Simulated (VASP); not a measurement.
A run of VASP 6.6.1 is set up as follows.

INCAR

```
SYSTEM = Ti8O17
PREC = Accurate
ENCUT = 520
EDIFF = 1E-6
ISMEAR = -1
SIGMA = 0.01
LREAL = .FALSE.
LASPH = .TRUE.
NELM = 120
ALGO = Normal
ISIF = 2
LWAVE = .FALSE.
LCHARG = .FALSE.
GGA = PE
NBANDS = 117
GGA_COMPAT = .FALSE.
```

File KPOINTS:

```
Automatic mesh
0
G
  1 1 1
  0 0 0
```

Contents of POSCAR:

```
Ti8O17
1.0
    0.0000000000     -7.5970067500      0.0000000000
    7.5970067500      0.0000000000      0.0000000000
   -1.8992516900      1.8992516900      4.8515712600
Ti O
8 17
Direct
    0.0002419563      0.0058454790      0.0079526813
    0.3902922599      0.1274536097      0.5191281061
    0.0080364317      0.5150440107      0.0221470518
    0.3819016484      0.6248007350      0.5135919615
    0.5020305831      0.0031193507      0.0091034425
    0.8726383636      0.1277913223      0.5212692681
    0.5017871494      0.5064843941      0.0175518395
    0.8769201423      0.6297703026      0.5076553281
    0.5027612194      0.2299232362      0.9269689672
    0.1168549012      0.0800808125      0.4298090017
    0.2805519862      0.0298241584      0.1045529320
    0.4005833067      0.4021218074      0.6041527256
    0.4901327714      0.7269448553      0.9249679659
    0.1082740118      0.6264637581      0.4219416536
    0.2776830899      0.4970873967      0.1024847360
    0.3936660745      0.9013810374      0.6075860463
    0.9796482543      0.2244321292      0.9218495948
    0.6038308704      0.0964553834      0.4222848414
    0.7809062162      0.0138747798      0.1037296935
    0.8347095191      0.4188578417      0.6163052833
    1.0085132158      0.7278051593      0.9251242040
    0.6007384630      0.6342907564      0.4208405670
    0.7803477242      0.5132756961      0.1110784468
    0.8933435744      0.8956468500      0.6038221110
    0.0328976263      0.3090467820      0.5217441658
```

Potentials or basis: VASP PAW PBE potentials, release 64 (Ti_sv, O).

Run with:

```bash
$ cat potpaw_PBE.64/Ti_sv/POTCAR potpaw_PBE.64/O/POTCAR > POTCAR
$ mpirun -np 1 vasp_gam > vasp.out
```

Question: What does it give for the pressure?

Answer: 2.7 GPa.

Question: Estimate the largest force.

Answer: 0.136 eV/Å.

Stress tensor (GPa, compression positive):
```
-0.44 -0.13  0.55
-0.13 -0.17 -0.87
 0.55 -0.87  8.64
```

Caveat: the k points lie up to 1.28 Å⁻¹ apart, too coarse for converged energies, forces and pressures.

Time and hardware: the PBE single point behind this (25 atoms in its input) took 99 s of wall time on one MPI rank of Intel Xeon 8481C. The host was shared, so the time is rough.
